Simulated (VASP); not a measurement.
# AlNi (Pm-3m) in VASP: a series of runs

The runs below take AlNi through single point, with PBE+U.

Everything below comes from runs of VASP 6.6.1. Logs are shortened: lines on timing, memory, paths and dates and some standing lists are left out, and cuts for length are marked.

## 1. The cell of the first run

The structure is cubic, space group Pm-3m (No. 221). Conventional cell: a = 2.881 Å, b = 2.881 Å, c = 2.881 Å, α = 90.00°, β = 90.00°, γ = 90.00°. Within 3.3 Å of Al (site symmetry m-3m) lie 8 Ni at 2.50 Å and 6 Al at 2.88 Å. Within 3.3 Å of Ni (site symmetry m-3m) lie 8 Al at 2.50 Å and 6 Ni at 2.88 Å.

## 2. Single point, PBE+U, collinear spin, ferromagnetic start

INCAR reads:

```
ALGO = Normal
EDIFF = 1E-6
ENCUT = 690
GGA = PE
GGA_COMPAT = F
ISIF = 2
ISMEAR = -1
ISPIN = 2
LASPH = T
LCHARG = F
LDAU = T
LDAUJ = 0 0
LDAUL = -1 2
LDAUPRINT = 1
LDAUTYPE = 2
LDAUU = 0 4.1
LMAXMIX = 4
LORBIT = 11
LREAL = F
LWAVE = F
MAGMOM = 0 0 2 2
NBANDS = 33
NELM = 200
PREC = Accurate
SIGMA = 0.1
```

KPOINTS reads:

```
k-points
0
Gamma
  9 5 9
```

POSCAR reads:

```
AlNi
1.0
    2.8810000000      0.0000000000      0.0000000000
    0.0000000000      5.7620000000      0.0000000000
    0.0000000000      0.0000000000      2.8810000000
Al Ni
2 2
Direct
    0.0000000000      0.0000000000      0.0000000000
    0.0000000000      0.5000000000      0.0000000000
    0.5000000000      0.2500000000      0.5000000000
    0.5000000000      0.7500000000      0.5000000000
```

Potentials or basis: VASP PAW PBE potentials, release 64 (Al, Ni_sv_GW).

Command:

```sh
cat potpaw_PBE.64/Al/POTCAR potpaw_PBE.64/Ni_sv_GW/POTCAR > POTCAR
mpirun -np 1 vasp_std > vasp.out
```

OUTCAR:

```text
EDIFF = 1E-6
   ENCUT = 690
   GGA = PE
   ISIF = 2
   ISMEAR = -1
   ISPIN = 2
   LASPH = T
   LORBIT = 11
   LREAL = F
   NELM = 200
   PREC = Accurate

 ion  position               nearest neighbor table
   1  0.000  0.000  0.000-   3 2.50   4 2.50   3 2.50   4 2.50   3 2.50   4 2.50   3 2.50   4 2.50
                             2 2.88   2 2.88
   2  0.000  0.500  0.000-   3 2.50   4 2.50   3 2.50   4 2.50   3 2.50   4 2.50   3 2.50   4 2.50
                             1 2.88   1 2.88
   3  0.500  0.250  0.500-   1 2.50   2 2.50   1 2.50   2 2.50   1 2.50   2 2.50   1 2.50   2 2.50

   4  0.500  0.750  0.500-   1 2.50   2 2.50   1 2.50   2 2.50   1 2.50   2 2.50   1 2.50   2 2.50

  LATTYP: Found a simple tetragonal cell.
 ALAT       =     2.8810000000
 C/A-ratio  =     2.0000000000

  Lattice vectors:

 A1 = (  -2.8810000000,   0.0000000000,   0.0000000000)
 A2 = (   0.0000000000,   0.0000000000,   2.8810000000)
 A3 = (   0.0000000000,   5.7620000000,   0.0000000000)

Analysis of symmetry for initial positions (statically):
=====================================================================
 Subroutine PRICEL returns following result:

  LATTYP: Found a simple cubic cell.
 ALAT       =     2.8810000000
[... 12 lines left out ...]
 Subroutine GETGRP returns: Found 16 space group operations
 (whereof 16 operations were pure point group operations)
 out of a pool of 16 trial point group operations.

The static configuration has the point symmetry D_4h.

Analysis of symmetry for dynamics (positions and initial velocities):
=====================================================================
 Subroutine PRICEL returns following result:

  LATTYP: Found a simple cubic cell.
 ALAT       =     2.8810000000
[... 12 lines left out ...]
 Subroutine GETGRP returns: Found 16 space group operations
 (whereof 16 operations were pure point group operations)
 out of a pool of 16 trial point group operations.

The dynamic configuration has the point symmetry D_4h.

Analysis of structural, dynamic, and magnetic symmetry:
=====================================================================
 Subroutine PRICEL returns following result:

  LATTYP: Found a simple cubic cell.
 ALAT       =     2.8810000000
[... 12 lines left out ...]
 Subroutine GETGRP returns: Found 16 space group operations
 (whereof 16 operations were pure point group operations)
 out of a pool of 16 trial point group operations.

The overall configuration has the point symmetry D_4h.

 Subroutine INISYM returns: Found 16 space group operations
 (whereof 16 operations are pure point group operations),
 and found     2 'primitive' translations

----------------------------------------------------------------------------------------

                                     Primitive cell

  volume of cell :      23.9128

  direct lattice vectors                    reciprocal lattice vectors
     2.881000000  0.000000000  0.000000000     0.347101701  0.000000000  0.000000000
     0.000000000  2.881000000  0.000000000     0.000000000  0.347101701  0.000000000
     0.000000000  0.000000000  2.881000000     0.000000000  0.000000000  0.347101701

  length of vectors
     2.881000000  2.881000000  2.881000000     0.347101701  0.347101701  0.347101701

  position of ions in fractional coordinates (direct lattice)
[... 144 lines left out ...]

  o =  0.7987  v =  0.0000 -0.0000  0.8660  0.0000 -0.5000  0.0000  0.0000  0.0000  0.0000  0.0000      0.0000  0.0000  0.0000  0.0000  0.0000  0.0000  0.0000  0.0000  0.0000  0.0000
  o =  0.7987  v =  0.0000  0.0000  0.0000  0.0000  0.0000  0.0000 -0.0000  0.8660  0.0000 -0.5000      0.0000  0.0000  0.0000  0.0000  0.0000  0.0000  0.0000  0.0000  0.0000  0.0000
  o =  0.7997  v =  0.0000  0.0000  0.5000  0.0000  0.8660  0.0000  0.0000  0.0000  0.0000  0.0000      0.0000  0.0000  0.0000  0.0000  0.0000  0.0000  0.0000  0.0000  0.0000  0.0000
  o =  0.7998  v =  0.0000  0.0000  0.0000  0.0000  0.0000  0.0000  0.0000  0.5000  0.0000  0.8660      0.0000  0.0000  0.0000  0.0000  0.0000  0.0000  0.0000  0.0000  0.0000  0.0000
  o =  0.8090  v =  0.0000  0.0000  0.0000  0.0000  0.0000  0.0000  0.0000  0.0000 -1.0000  0.0000      0.0000  0.0000  0.0000  0.0000  0.0000  0.0000  0.0000  0.0000  0.0000  0.0000
  o =  0.8091  v =  0.0000 -0.0000  0.0000 -1.0000  0.0000  0.0000  0.0000  0.0000  0.0000  0.0000      0.0000  0.0000  0.0000  0.0000  0.0000  0.0000  0.0000  0.0000  0.0000  0.0000
  o =  0.8091  v =  0.0000  0.0000  0.0000  0.0000  0.0000  1.0000  0.0000  0.0000  0.0000  0.0000      0.0000  0.0000  0.0000  0.0000  0.0000  0.0000  0.0000  0.0000  0.0000  0.0000
  o =  0.8091  v =  0.0000  0.0000  0.0000  0.0000  0.0000  0.0000  1.0000  0.0000  0.0000 -0.0000      0.0000  0.0000  0.0000  0.0000  0.0000  0.0000  0.0000  0.0000  0.0000  0.0000
  o =  0.8091  v =  0.0000  1.0000  0.0000 -0.0000 -0.0000  0.0000  0.0000  0.0000  0.0000  0.0000      0.0000  0.0000  0.0000  0.0000  0.0000  0.0000  0.0000  0.0000  0.0000  0.0000
  o =  0.8091  v =  1.0000  0.0000  0.0000  0.0000  0.0000  0.0000  0.0000  0.0000  0.0000  0.0000      0.0000  0.0000  0.0000  0.0000  0.0000  0.0000  0.0000  0.0000  0.0000  0.0000

atom =   4  type =  2  l = 2

 onsite density matrix

spin component  1

  0.8091 -0.0000 -0.0000  0.0000 -0.0000
 -0.0000  0.8091 -0.0000 -0.0000 -0.0000
 -0.0000 -0.0000  0.7990  0.0000  0.0004
  0.0000 -0.0000  0.0000  0.8091  0.0000
 -0.0000 -0.0000  0.0004  0.0000  0.7995

spin component  2

  0.8091 -0.0000 -0.0000  0.0000 -0.0000
 -0.0000  0.8091 -0.0000 -0.0000 -0.0000
 -0.0000 -0.0000  0.7990  0.0000  0.0005
  0.0000 -0.0000  0.0000  0.8090  0.0000
 -0.0000 -0.0000  0.0005  0.0000  0.7995

 occupancies and eigenvectors

  o =  0.7987  v =  0.0000 -0.0000 -0.8660 -0.0000  0.5000  0.0000  0.0000  0.0000  0.0000  0.0000      0.0000  0.0000  0.0000  0.0000  0.0000  0.0000  0.0000  0.0000  0.0000  0.0000
  o =  0.7987  v =  0.0000  0.0000  0.0000  0.0000  0.0000  0.0000 -0.0000  0.8660 -0.0000 -0.5000      0.0000  0.0000  0.0000  0.0000  0.0000  0.0000  0.0000  0.0000  0.0000  0.0000
  o =  0.7997  v =  0.0000  0.0000 -0.5000 -0.0000 -0.8660  0.0000  0.0000  0.0000  0.0000  0.0000      0.0000  0.0000  0.0000  0.0000  0.0000  0.0000  0.0000  0.0000  0.0000  0.0000
  o =  0.7998  v =  0.0000  0.0000  0.0000  0.0000  0.0000  0.0000 -0.0000 -0.5000  0.0000 -0.8660      0.0000  0.0000  0.0000  0.0000  0.0000  0.0000  0.0000  0.0000  0.0000  0.0000
  o =  0.8090  v =  0.0000  0.0000  0.0000  0.0000  0.0000  0.0000 -0.0000 -0.0000 -1.0000 -0.0000      0.0000  0.0000  0.0000  0.0000  0.0000  0.0000  0.0000  0.0000  0.0000  0.0000
  o =  0.8091  v =  0.0000  0.0000  0.0000 -1.0000 -0.0000  0.0000  0.0000  0.0000  0.0000  0.0000      0.0000  0.0000  0.0000  0.0000  0.0000  0.0000  0.0000  0.0000  0.0000  0.0000
  o =  0.8091  v =  0.0000  0.0000  0.0000  0.0000  0.0000  0.0000 -1.0000 -0.0000  0.0000  0.0000      0.0000  0.0000  0.0000  0.0000  0.0000  0.0000  0.0000  0.0000  0.0000  0.0000
  o =  0.8091  v =  0.0000  0.0000  0.0000  0.0000  0.0000  1.0000  0.0000  0.0000  0.0000  0.0000      0.0000  0.0000  0.0000  0.0000  0.0000  0.0000  0.0000  0.0000  0.0000  0.0000
  o =  0.8091  v =  0.0000 -1.0000 -0.0000 -0.0000 -0.0000  0.0000  0.0000  0.0000  0.0000  0.0000      0.0000  0.0000  0.0000  0.0000  0.0000  0.0000  0.0000  0.0000  0.0000  0.0000
  o =  0.8091  v =  1.0000  0.0000  0.0000  0.0000  0.0000  0.0000  0.0000  0.0000  0.0000  0.0000      0.0000  0.0000  0.0000  0.0000  0.0000  0.0000  0.0000  0.0000  0.0000  0.0000

 number of electron      41.9999974 magnetization       0.0002537

 Free energy of the ion-electron system (eV)
  ---------------------------------------------------
  ext. energy  EPLUGINS =         0.00000000
  ---------------------------------------------------
  free energy    TOTEN  =       -16.41931310 eV

  energy without entropy =      -16.37128835  energy(sigma->0) =      -16.39530072

 E-fermi :   9.1679     XC(G=0): -12.2914

 val. band max:        9.1435636089   @ k =   0.3333   0.2000   0.1111
 cond. band min:       9.2140074036   @ k =   0.3333   0.4000   0.0000
 fundamental gap:      0.0704437947
 Fermi energy:         9.1678871551

 spin component 1

 k-point     1 :       0.0000    0.0000    0.0000
  band No.  band energies     occupation
      1     -93.0445      1.00000
      2     -93.0422      1.00000
      3     -53.4988      1.00000
      4     -53.4792      1.00000
      5     -53.4792      1.00000
      6     -53.4768      1.00000
[... 1721 lines left out ...]
     32      23.5581      0.00000
     33      24.0215      0.00000

 [... further k-points ...]

------------------------ aborting loop because EDIFF is reached ----------------------------------------

  FORCE on cell =-STRESS in cart. coord.  units (eV):
  Direction    XX          YY          ZZ          XY          YZ          ZX
  --------------------------------------------------------------------------------------
  -------------------------------------------------------------------------------------
  Total        0.0760962     -0.0147832      0.0760962     -0.0000000     -0.0000000      0.0000000
  in kB        2.5492580     -0.4952444      2.5492580     -0.0000000     -0.0000000      0.0000000
  external PRESSURE =       1.5344238 kB  Pullay stress =       0.0000000 kB

 VOLUME and BASIS-vectors are now :
 -----------------------------------------------------------------------------
  energy-cutoff  :      690.00
  volume of cell :       47.83
      direct lattice vectors                 reciprocal lattice vectors
     2.881000000  0.000000000  0.000000000     0.347101701  0.000000000  0.000000000
     0.000000000  5.762000000  0.000000000     0.000000000  0.173550850  0.000000000
     0.000000000  0.000000000  2.881000000     0.000000000  0.000000000  0.347101701

 POSITION                                       TOTAL-FORCE (eV/Angst)
 -----------------------------------------------------------------------------------
      0.00000      0.00000      0.00000         0.000000      0.000000     -0.000000
      0.00000      2.88100      0.00000         0.000000      0.000000     -0.000000
      1.44050      1.44050      1.44050        -0.000000     -0.000000      0.000000
      1.44050      4.32150      1.44050        -0.000000      0.000000      0.000000
 -----------------------------------------------------------------------------------
    total drift:                                0.000000      0.000000      0.000000

  FREE ENERGIE OF THE ION-ELECTRON SYSTEM (eV)
  ---------------------------------------------------
  free  energy   TOTEN  =       -16.4193131025 eV

  energy  without entropy=      -16.3712883463  energy(sigma->0) =      -16.39530072

 total charge

# of ion       s       p       d       f       tot
--------------------------------------------------
    1        0.385   0.409   0.000   0.000   0.794
    2        0.385   0.409   0.000   0.000   0.794
    3        2.216   6.282   8.018   0.002  16.517
    4        2.216   6.282   8.018   0.002  16.517
--------------------------------------------------
tot          5.201  13.381  16.035   0.003  34.621

 magnetization (x)

# of ion       s       p       d       f       tot
--------------------------------------------------
    1        0.000   0.000   0.000   0.000   0.000
    2        0.000   0.000   0.000   0.000   0.000
    3       -0.000  -0.000  -0.000  -0.000  -0.000
    4       -0.000  -0.000  -0.000  -0.000  -0.000
--------------------------------------------------
tot         -0.000   0.000  -0.000  -0.000  -0.000
```

Run time: 6.1 min. Hardware: 1 thread of Intel Xeon Platinum 8488C (Sapphire Rapids), shared host; peak memory 0.34 GiB.

Results:

```yaml
Free_energy: -16.4193 eV
Pressure: 0.2 GPa
Band_gap_on_the_k_mesh: zero (filled and empty bands overlap)
Net_moment: 0.00 μB per cell
Valence_electrons_inside_the_program's_atomic_spheres: Al 0.79; Ni 16.52
```

Stress tensor (GPa, compression positive):
```
 0.25  0.00  0.00
 0.00 -0.05  0.00
 0.00  0.00  0.25
```

Eigenvalues of the final occupation matrices:
| site | spin | trace | eigenvalues |
| --- | --- | --- | --- |
| site 3 d | 1 | 4.03 | 0.80 0.80 0.81 0.81 0.81 |
| site 3 d | 2 | 4.03 | 0.80 0.80 0.81 0.81 0.81 |
| site 4 d | 1 | 4.03 | 0.80 0.80 0.81 0.81 0.81 |
| site 4 d | 2 | 4.03 | 0.80 0.80 0.81 0.81 0.81 |

Caveat: the moments typed at the start vanished in this run; the U is typed as a test and isn't derived for this compound.

## 3. Single point, PBE+U, collinear spin, ferromagnetic start

INCAR reads:

```
SYSTEM = AlNi
PREC = Accurate
ENCUT = 690
EDIFF = 1E-6
ISMEAR = -1
SIGMA = 0.1
LREAL = .FALSE.
LASPH = .TRUE.
NELM = 200
ALGO = Normal
ISIF = 2
LWAVE = .FALSE.
LCHARG = .FALSE.
ISPIN = 2
MAGMOM = 0 0 3 3
LORBIT = 11
LMAXMIX = 4
LDAU = .TRUE.
LDAUTYPE = 2
LDAUL = -1 2
LDAUU = 0 4.1
LDAUJ = 0 0
LDAUPRINT = 1
GGA = PE
NBANDS = 33
GGA_COMPAT = .FALSE.
```

KPOINTS reads:

```
regular mesh
0
G
  9 5 9
  0 0 0
```

POSCAR is that of step 2.

Potentials or basis: VASP PAW PBE potentials, release 64 (Al, Ni_sv_GW).

Command:

```sh
cat potpaw_PBE.64/Al/POTCAR potpaw_PBE.64/Ni_sv_GW/POTCAR > POTCAR
mpirun -np 1 vasp_std > vasp.out
```

Wall time 2.8 min (1 thread of Intel Xeon 6975P-C (Granite Rapids), shared host); peak memory 0.34 GiB.

The run converged. Its results:

- Free energy: -16.4193 eV
- Pressure: 0.3 GPa
- Band gap on the k mesh: zero (filled and empty bands overlap)
- Net moment: 0.00 μB per cell
- Valence electrons inside the program's atomic spheres: Al 0.79; Ni 16.52

Stress tensor (GPa, compression positive):
```
0.38 0.00 0.00
0.00 0.07 0.00
0.00 0.00 0.38
```

Levels at points of the mesh, in eV from the Fermi level:
Spin up:
```csv
k point,band 18,band 19,band 20,band 21,band 22,band 23,band 24,band 25
"(0.00, 0.00, 0.00)",-1.78,-1.78,-1.70,-0.79,5.62,5.62,5.62,8.15
```
Spin down:
| k point | band 19 | band 20 | band 21 | band 22 | band 23 | band 24 |
| --- | --- | --- | --- | --- | --- | --- |
| (0.00, 0.00, 0.00) | -1.78 | -1.70 | -0.79 | 5.62 | 5.62 | 5.62 |

Eigenvalues of the final occupation matrices:
```csv
site,spin,trace,eigenvalues
site 3 d,1,4.03,0.80 0.80 0.81 0.81 0.81
site 3 d,2,4.03,0.80 0.80 0.81 0.81 0.81
site 4 d,1,4.03,0.80 0.80 0.81 0.81 0.81
site 4 d,2,4.03,0.80 0.80 0.81 0.81 0.81
```

Caveat: the moments typed at the start vanished in this run; the U is typed as a test and isn't derived for this compound. The state reached can hang on the start; a lower one may exist.

The gap in the log of VASP goes by the Fermi energy; the results here count the filled bands.